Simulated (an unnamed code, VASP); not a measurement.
## One calculation of EuMg, two programs

The input POSCAR:

```
EuMg
1.0
    4.0413300000      0.0000000000      0.0000000000
    0.0000000000      4.0413300000      0.0000000000
    0.0000000000      0.0000000000      4.0413300000
Eu Mg
1 1
Direct
    0.5327900000      0.5274100000      0.5223727835
    0.0070300000      0.9784400000      0.0113000000
```

Contents of INCAR.step1:

```
  PREC = Accurate
  ENCUT = 520
  ISMEAR = 0
  SIGMA = 0.1
  LREAL = F
  LASPH = T
  NELM = 150
  ISPIN = 2
  MAGMOM = 7 0
  LMAXMIX = 6
  NBANDS = 20
  GGA = PE
  ALGO = Normal
  EDIFF = 1E-4
  LWAVE = T
  LCHARG = F
```

File INCAR.step2:

```
  PREC = Accurate
  ENCUT = 520
  EDIFF = 1E-6
  ISMEAR = 0
  SIGMA = 0.1
  LREAL = F
  LASPH = T
  NELM = 150
  ALGO = Normal
  ISIF = 2
  LWAVE = F
  LCHARG = F
  ISPIN = 2
  MAGMOM = 7 0
  LORBIT = 11
  LMAXMIX = 6
  METAGGA = R2SCAN
  LMIXTAU = T
  IVDW = 13
  VDW_S6 = 1.0
  VDW_S8 = 0.6018749
  VDW_A1 = 0.51559235
  VDW_A2 = 5.77342911
  NBANDS = 20
  ISTART = 1
```

The input KPOINTS:

```
regular mesh
0
Gamma
  5 5 5
```

Input for the unnamed code:

```yaml
crystal:
  lattice:
    - [4.04133, 0.0, 0.0]
    - [0.0, 4.04133, 0.0]
    - [0.0, 0.0, 4.04133]
  atoms:
    - { symbol: Eu, position: [0.53279, 0.52741, 0.5223727835390825], spin: 7.0 }
    - { symbol: Mg, position: [0.00703, 0.97844, 0.0113] }
basis:
  ecutwfc: 650.0
  xc_grid: 2
kpoints:
  mp_grid:
    grid: [5, 5, 5]
hamiltonian:
  xc: r2scan
  dispersion: d4
magnetization:
  spin_polarized: true
scf:
  convergence:
    dr2_threshold: 1.0e-09
  mixing:
    algorithm: msr1
    beta: 0.7
  occupations:
    method: gaussian
output:
  forces: true
  stress: true
```

Alike in both runs: task single point; functional r2SCAN; dispersion D4; k mesh 5 × 5 × 5; collinear spin.

```csv
,VASP,unnamed code
version,VASP 6.6.1,unnamed code
potentials or method,"VASP PAW PBE potentials, release 64 (Eu, Mg), cutoff 520 eV","plane waves, PAW"
occupations,"gaussian, width 0.1 eV",gaussian
valence electrons in the cell,19,27
```

VASP gave:

* pressure (GPa): -0.5
* traceless stress, the component that is largest in VASP (GPa): 0.29
* rms of the force components (eV/Å): 0.332
* net moment per atom (μB): 3.64
* size of the moment on the site where the two differ most (μB): 6.57

Problem. What did the unnamed code give for the same quantities?

Solution. Pressure (GPa): -0.1; traceless stress, the component that is largest in VASP (GPa): 0.29; rms of the force components (eV/Å): 0.336; net moment per atom (μB): 3.64; size of the moment on the site where the two differ most (μB): 6.91.

VASP's potentials were made for PBE, not for r2SCAN. Site moments also hang on the region over which each program counts them. Atom by atom the forces differ by 0.004 eV/Å (rms over components). VASP's potentials hold 19 valence electrons a cell and the unnamed code's 27, so a difference there can come from the potentials and not from the codes. The unnamed code's warnings: stress scf threshold loose.

Neither program's run includes spin-orbit coupling.
